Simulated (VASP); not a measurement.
# H (P6_3/mmc) in VASP: further runs

H is run at these levels: PBE; tasks: single point.

Everything below comes from runs of VASP 6.6.1. Logs are shortened: lines on timing, memory, paths and dates and some standing lists are left out, and cuts for length are marked.

## Step 1: The cell of the first run

It takes space group P6_3/mmc (No. 194, hexagonal). The conventional cell has a = 5.965 Å, b = 5.965 Å, c = 4.067 Å, α = 90.00°, β = 90.00°, γ = 120.00°. Within 5.2 Å of H (site symmetry -6m2) lie 8 H at 4.00 to 4.07 Å.

## Step 2: Single point, PBE, collinear spin

File INCAR:

```
  PREC = Accurate
  ENCUT = 520
  EDIFF = 1E-6
  ISMEAR = 0
  SIGMA = 0.05
  LREAL = F
  LASPH = T
  NELM = 150
  ALGO = Normal
  ISIF = 2
  LWAVE = F
  LCHARG = F
  ISPIN = 2
  MAGMOM = 1.05 1.05
  LORBIT = 11
  GGA = PE
  NBANDS = 12
```

File KPOINTS:

```
Automatic mesh
0
Gamma
  6 6 6
```

File POSCAR:

```
H
1.0
    5.9645000000      0.0000000000      0.0000000000
   -2.9822500000      5.1654085209      0.0000000000
    0.0000000000      0.0000000000      4.0666000000
H
2
Direct
    0.3333333333      0.6666666667      0.2500000000
    0.6666666667      0.3333333333      0.7500000000
```

Potentials or basis: VASP PAW PBE potentials, release 64 (H).

The run is started by

```sh
cat potpaw_PBE.64/H/POTCAR > POTCAR
mpirun -np 1 vasp_std > vasp.out
```

OUTCAR:

```text
PREC = Accurate
   ENCUT = 520
   EDIFF = 1E-6
   ISMEAR = 0
   LREAL = F
   LASPH = T
   NELM = 150
   ISIF = 2
   ISPIN = 2
   LORBIT = 11
   GGA = PE

 ion  position               nearest neighbor table
   1  0.333  0.667  0.250-
   2  0.667  0.333  0.750-

  LATTYP: Found a hexagonal cell.
 ALAT       =     5.9645000000
 C/A-ratio  =     0.6818006539

  Lattice vectors:

 A1 = (   5.9645000000,   0.0000000000,   0.0000000000)
 A2 = (  -2.9822500000,   5.1654085209,   0.0000000000)
 A3 = (   0.0000000000,   0.0000000000,   4.0666000000)

Analysis of symmetry for initial positions (statically):
=====================================================================
 Subroutine PRICEL returns:
 Original cell was already a primitive cell.

 Routine SETGRP: Setting up the symmetry group for a
 hexagonal supercell.

 Subroutine GETGRP returns: Found 24 space group operations
 (whereof 12 operations were pure point group operations)
 out of a pool of 24 trial point group operations.

The static configuration has the point symmetry D_3d.
 The point group associated with its full space group is D_6h.

Analysis of symmetry for dynamics (positions and initial velocities):
=====================================================================
 Subroutine PRICEL returns:
 Original cell was already a primitive cell.

 Routine SETGRP: Setting up the symmetry group for a
 hexagonal supercell.

 Subroutine GETGRP returns: Found 24 space group operations
 (whereof 12 operations were pure point group operations)
 out of a pool of 24 trial point group operations.

The dynamic configuration has the point symmetry D_3d.
 The point group associated with its full space group is D_6h.

Analysis of structural, dynamic, and magnetic symmetry:
=====================================================================
 Subroutine PRICEL returns:
 Original cell was already a primitive cell.

 Routine SETGRP: Setting up the symmetry group for a
 hexagonal supercell.

 Subroutine GETGRP returns: Found 24 space group operations
 (whereof 12 operations were pure point group operations)
 out of a pool of 24 trial point group operations.

The overall configuration has the point symmetry D_3d.
 The point group associated with its full space group is D_6h.

 Subroutine INISYM returns: Found 24 space group operations
 (whereof 12 operations are pure point group operations),
 and found     1 'primitive' translations

[... 132 lines left out ...]

 number of electron       1.9999999 magnetization       1.9999999

 Free energy of the ion-electron system (eV)
  ---------------------------------------------------
  ext. energy  EPLUGINS =         0.00000000
  ---------------------------------------------------
  free energy    TOTEN  =        -2.24060279 eV

  energy without entropy =       -2.24060279  energy(sigma->0) =       -2.24060279

 E-fermi :  -6.6785     XC(G=0):   0.2279

 val. band max:       -6.9265712129   @ k =   0.0000   0.0000   0.1667
 cond. band min:      -0.1550624143   @ k =   0.3333   0.3333   0.0000
 fundamental gap:      6.7715087986
 Fermi energy:        -6.6785113667

 spin component 1

 k-point     1 :       0.0000    0.0000    0.0000
  band No.  band energies     occupation
      1      -7.6807      1.00000
      2      -6.9325      1.00000
      3       0.6752      0.00000
      4       2.3329      0.00000
      5       2.3329      0.00000
      6       3.2302      0.00000
      7       3.2302      0.00000
      8       5.4317      0.00000
      9       5.7807      0.00000
     10       5.8988      0.00000
     11       8.7971      0.00000
     12      10.5048      0.00000
[... 333 lines left out ...]
      1      -7.0801      1.00000
      2      -7.0801      1.00000
      3       1.0018      0.00000
      4       1.0018      0.00000
      5       3.2298      0.00000
      6       3.2298      0.00000
      7       3.6761      0.00000
      8       3.6761      0.00000
      9       5.8246      0.00000
     10       5.8246      0.00000
     11       7.7250      0.00000
     12       7.7250      0.00000

 [... further k-points ...]

 spin component 2

 k-point     1 :       0.0000    0.0000    0.0000
  band No.  band energies     occupation
      1       2.2756      0.00000
      2       7.0740      0.00000
      3       7.0740      0.00000
      4       8.5122      0.00000
      5       8.8343      0.00000
      6       8.8343      0.00000
      7      10.2749      0.00000
      8      11.3082      0.00000
      9      12.3976      0.00000
     10      16.0994      0.00000
     11      16.1289      0.00000
     12      16.2402      0.00000
[... 333 lines left out ...]
      1       4.9296      0.00000
      2       4.9296      0.00000
      3       7.3994      0.00000
      4       7.3994      0.00000
      5       8.7429      0.00000
      6       8.7429      0.00000
      7      10.4564      0.00000
      8      10.4564      0.00000
      9      12.9231      0.00000
     10      12.9231      0.00000
     11      13.4120      0.00000
     12      13.4120      0.00000

 [... further k-points ...]
[... 5 lines left out ...]
  --------------------------------------------------------------------------------------
  -------------------------------------------------------------------------------------
  Total       -0.0047360     -0.0047360      0.0050629      0.0000000     -0.0000000      0.0000000
  in kB       -0.0605635     -0.0605635      0.0647438      0.0000000     -0.0000000      0.0000000
  external PRESSURE =      -0.0187944 kB  Pullay stress =       0.0000000 kB

 VOLUME and BASIS-vectors are now :
 -----------------------------------------------------------------------------
  energy-cutoff  :      520.00
  volume of cell :      125.29
      direct lattice vectors                 reciprocal lattice vectors
     5.964500000  0.000000000  0.000000000     0.167658647  0.096797765  0.000000000
    -2.982250000  5.165408521  0.000000000     0.000000000  0.193595530  0.000000000
     0.000000000  0.000000000  4.066600000     0.000000000  0.000000000  0.245905671

 POSITION                                       TOTAL-FORCE (eV/Angst)
 -----------------------------------------------------------------------------------
     -0.00000      3.44361      1.01665        -0.000000      0.000000     -0.000000
      2.98225      1.72180      3.04995         0.000000     -0.000000      0.000000
 -----------------------------------------------------------------------------------
    total drift:                               -0.000000     -0.000000     -0.000000

  FREE ENERGIE OF THE ION-ELECTRON SYSTEM (eV)
  ---------------------------------------------------
  free  energy   TOTEN  =        -2.2406027902 eV

  energy  without entropy=       -2.2406027902  energy(sigma->0) =       -2.24060279

 total charge

# of ion       s       p       d       tot
------------------------------------------
    1        0.380   0.000   0.000   0.380
    2        0.380   0.000   0.000   0.380
--------------------------------------------------
tot          0.760   0.000   0.000   0.760

 magnetization (x)

# of ion       s       p       d       tot
------------------------------------------
    1        0.380   0.000   0.000   0.380
    2        0.380   0.000   0.000   0.380
--------------------------------------------------
tot          0.760   0.000   0.000   0.760
```

OSZICAR:

```text
N       E                     dE             d eps       ncg     rms          rms(c)
DAV:   1     0.431562775342E+01    0.43156E+01   -0.61985E+02  1344   0.107E+02
DAV:   2    -0.243009804189E+00   -0.45586E+01   -0.44426E+01  1660   0.189E+01
DAV:   3    -0.561954977155E+00   -0.31895E+00   -0.31852E+00  1748   0.483E+00
[... 13 lines left out ...]
DAV:  17    -0.224058053612E+01   -0.73028E-04   -0.56250E-09  1380   0.349E-04    0.179E-05
DAV:  18    -0.224058877008E+01   -0.82340E-05   -0.67100E-10  1452   0.121E-04    0.715E-06
DAV:  19    -0.224059670799E+01   -0.79379E-05   -0.52269E-10  1160   0.112E-04    0.459E-06
DAV:  20    -0.224060214726E+01   -0.54393E-05   -0.19180E-10  1100   0.642E-05    0.584E-07
DAV:  21    -0.224060279024E+01   -0.64298E-06   -0.14571E-11  1104   0.137E-05
   1 F= -.22406028E+01 E0= -.22406028E+01  d E =-.308844E-14  mag=     2.0000
```

stdout:

```text
POSCAR found type information on POSCAR H
 POSCAR found :  1 types and       2 ions
 scaLAPACK will be used
 LDA part: xc-table for (Slater+PW92), standard interpolation
 POSCAR, INCAR and KPOINTS ok, starting setup
 FFT: planning ... GRIDC
 FFT: planning ... GRID_SOFT
 FFT: planning ... GRID
 WAVECAR not read
 entering main loop
```

It took 75 s on 1 thread of AMD EPYC 9755, shared host; peak memory 0.27 GiB.

Results:

```
Free energy                                           : -2.2406 eV
Pressure                                              : 0.0 GPa
Band gap on the k mesh                                : 6.77 eV (least direct gap 7.15 eV)
Net moment                                            : 2.00 μB per cell
Site moments                                          : H +0.38 μB
Valence electrons inside the program's atomic spheres : H 0.38
```

Caveat: the nearest neighbours stand farther apart than a usual bond. A k mesh can miss the band edges.

## Step 3: Single point, PBE, collinear spin

This run uses another cell than the first one, of 63.03 Å³/atom.

File INCAR:

```
SYSTEM = H
PREC = Accurate
ENCUT = 520
EDIFF = 1E-7
ISMEAR = 0
SIGMA = 0.05
LREAL = .FALSE.
LASPH = .TRUE.
NELM = 150
ALGO = Normal
ISIF = 2
LWAVE = .FALSE.
LCHARG = .FALSE.
ISPIN = 2
MAGMOM = 1.05 1.05
LORBIT = 11
GGA = PE
NBANDS = 12
```

File KPOINTS:

```
regular mesh
0
G
  6 6 6
  0 0 0
```

File POSCAR:

```
H
1.0
    5.8315000000      0.0000000000      0.0000000000
   -2.9157500000      5.0502271422      0.0000000000
    0.0000000000      0.0000000000      4.2805878382
H
2
Direct
    0.3333333333      0.6666666667      0.2500000000
    0.6666666667      0.3333333333      0.7500000000
```

Potentials or basis: VASP PAW PBE potentials, release 64 (H).

The run is started by

```sh
cat potpaw_PBE.64/H/POTCAR > POTCAR
mpirun -np 1 vasp_std > vasp.out
```

OUTCAR:

```text
SYSTEM = H
   PREC = Accurate
   ENCUT = 520
   EDIFF = 1E-7
   ISMEAR = 0
   LREAL = .FALSE.
   LASPH = .TRUE.
   NELM = 150
   ISIF = 2
   ISPIN = 2
   LORBIT = 11
   GGA = PE

 ion  position               nearest neighbor table
   1  0.333  0.667  0.250-
   2  0.667  0.333  0.750-

  LATTYP: Found a hexagonal cell.
 ALAT       =     5.8315000000
 C/A-ratio  =     0.7340457581

  Lattice vectors:

 A1 = (   5.8315000000,   0.0000000000,   0.0000000000)
 A2 = (  -2.9157500000,   5.0502271422,   0.0000000000)
 A3 = (   0.0000000000,   0.0000000000,   4.2805878382)

Analysis of symmetry for initial positions (statically):
=====================================================================
 Subroutine PRICEL returns:
 Original cell was already a primitive cell.

 Routine SETGRP: Setting up the symmetry group for a
 hexagonal supercell.

 Subroutine GETGRP returns: Found 24 space group operations
 (whereof 12 operations were pure point group operations)
 out of a pool of 24 trial point group operations.

The static configuration has the point symmetry D_3d.
 The point group associated with its full space group is D_6h.

Analysis of symmetry for dynamics (positions and initial velocities):
=====================================================================
 Subroutine PRICEL returns:
 Original cell was already a primitive cell.

 Routine SETGRP: Setting up the symmetry group for a
 hexagonal supercell.

 Subroutine GETGRP returns: Found 24 space group operations
 (whereof 12 operations were pure point group operations)
 out of a pool of 24 trial point group operations.

The dynamic configuration has the point symmetry D_3d.
 The point group associated with its full space group is D_6h.

Analysis of structural, dynamic, and magnetic symmetry:
=====================================================================
 Subroutine PRICEL returns:
 Original cell was already a primitive cell.

 Routine SETGRP: Setting up the symmetry group for a
 hexagonal supercell.
[... 169 lines left out ...]
      4       2.5461      0.00000
      5       2.5461      0.00000
      6       3.4479      0.00000
      7       3.4479      0.00000
      8       4.6641      0.00000
      9       5.3512      0.00000
     10       5.9584      0.00000
     11       8.3737      0.00000
     12      10.0889      0.00000
[... 333 lines left out ...]
      1      -7.1161      1.00000
      2      -7.1161      1.00000
      3       0.8990      0.00000
      4       0.8990      0.00000
      5       3.1609      0.00000
      6       3.1609      0.00000
      7       3.6249      0.00000
      8       3.6249      0.00000
      9       5.8896      0.00000
     10       5.8896      0.00000
     11       7.8516      0.00000
     12       7.8516      0.00000

 [... further k-points ...]

 spin component 2

 k-point     1 :       0.0000    0.0000    0.0000
  band No.  band energies     occupation
      1       2.3136      0.00000
      2       7.3734      0.00000
      3       7.3735      0.00000
      4       8.6436      0.00000
      5       9.0951      0.00000
      6       9.0951      0.00000
      7       9.7151      0.00000
      8      10.4571      0.00000
      9      12.0549      0.00000
     10      15.5072      0.00000
     11      15.5310      0.00000
     12      15.6771      0.00000
[... 333 lines left out ...]
      1       4.7871      0.00000
      2       4.7871      0.00000
      3       7.2620      0.00000
      4       7.2620      0.00000
      5       8.7614      0.00000
      6       8.7614      0.00000
      7      10.3939      0.00000
      8      10.3939      0.00000
      9      13.0918      0.00000
     10      13.0918      0.00000
     11      13.5318      0.00000
     12      13.5318      0.00000

 [... further k-points ...]
[... 5 lines left out ...]
  --------------------------------------------------------------------------------------
  -------------------------------------------------------------------------------------
  Total       -0.0059366     -0.0059366     -0.0011171      0.0000000      0.0000000      0.0000000
  in kB       -0.0754488     -0.0754488     -0.0141977      0.0000000      0.0000000      0.0000000
  external PRESSURE =      -0.0550318 kB  Pullay stress =       0.0000000 kB

 VOLUME and BASIS-vectors are now :
 -----------------------------------------------------------------------------
  energy-cutoff  :      520.00
  volume of cell :      126.07
      direct lattice vectors                 reciprocal lattice vectors
     5.831500000  0.000000000  0.000000000     0.171482466  0.099005448  0.000000000
    -2.915750000  5.050227142  0.000000000     0.000000000  0.198010896  0.000000000
     0.000000000  0.000000000  4.280587838     0.000000000  0.000000000  0.233612774

 POSITION                                       TOTAL-FORCE (eV/Angst)
 -----------------------------------------------------------------------------------
     -0.00000      3.36682      1.07015         0.000000      0.000000     -0.000000
      2.91575      1.68341      3.21044        -0.000000     -0.000000      0.000000
 -----------------------------------------------------------------------------------
    total drift:                               -0.000000      0.000000     -0.000000

  FREE ENERGIE OF THE ION-ELECTRON SYSTEM (eV)
  ---------------------------------------------------
  free  energy   TOTEN  =        -2.2410207162 eV

  energy  without entropy=       -2.2410207162  energy(sigma->0) =       -2.24102072

 total charge

# of ion       s       p       d       tot
------------------------------------------
    1        0.380   0.000   0.000   0.380
    2        0.380   0.000   0.000   0.380
--------------------------------------------------
tot          0.760   0.000   0.000   0.760

 magnetization (x)

# of ion       s       p       d       tot
------------------------------------------
    1        0.380   0.000   0.000   0.380
    2        0.380   0.000   0.000   0.380
--------------------------------------------------
tot          0.760   0.000   0.000   0.760
```

OSZICAR:

```text
N       E                     dE             d eps       ncg     rms          rms(c)
DAV:   1     0.415589830146E+01    0.41559E+01   -0.57771E+02  1344   0.106E+02
DAV:   2    -0.276262530371E+00   -0.44322E+01   -0.43314E+01  1632   0.187E+01
DAV:   3    -0.563990862436E+00   -0.28773E+00   -0.28745E+00  1712   0.469E+00
[... 15 lines left out ...]
DAV:  19    -0.224101464339E+01   -0.93399E-05   -0.56744E-10  1376   0.118E-04    0.546E-06
DAV:  20    -0.224101969175E+01   -0.50484E-05   -0.18487E-10  1432   0.679E-05    0.475E-07
DAV:  21    -0.224102041751E+01   -0.72575E-06   -0.11416E-11  1060   0.166E-05    0.500E-07
DAV:  22    -0.224102053483E+01   -0.11732E-06   -0.25470E-12  1080   0.635E-06    0.247E-07
DAV:  23    -0.224102064019E+01   -0.10537E-06   -0.12206E-12  1036   0.448E-06    0.299E-07
DAV:  24    -0.224102071623E+01   -0.76040E-07    0.50947E-14  1060   0.113E-06
   1 F= -.22410207E+01 E0= -.22410207E+01  d E =-.140516E-11  mag=     2.0000
```

Run time: 89 s. Hardware: 1 thread of AMD EPYC 9755, shared host; peak memory 0.28 GiB.

What came out:

- Free energy: -2.2410 eV
- Pressure: 0.0 GPa
- Band gap on the k mesh: 6.80 eV (least direct gap 7.16 eV)
- Net moment: 2.00 μB per cell
- Site moments: H +0.38 μB
- Valence electrons inside the program's atomic spheres: H 0.38

Caveat: the nearest neighbours stand farther apart than a usual bond. A k mesh can miss the band edges.
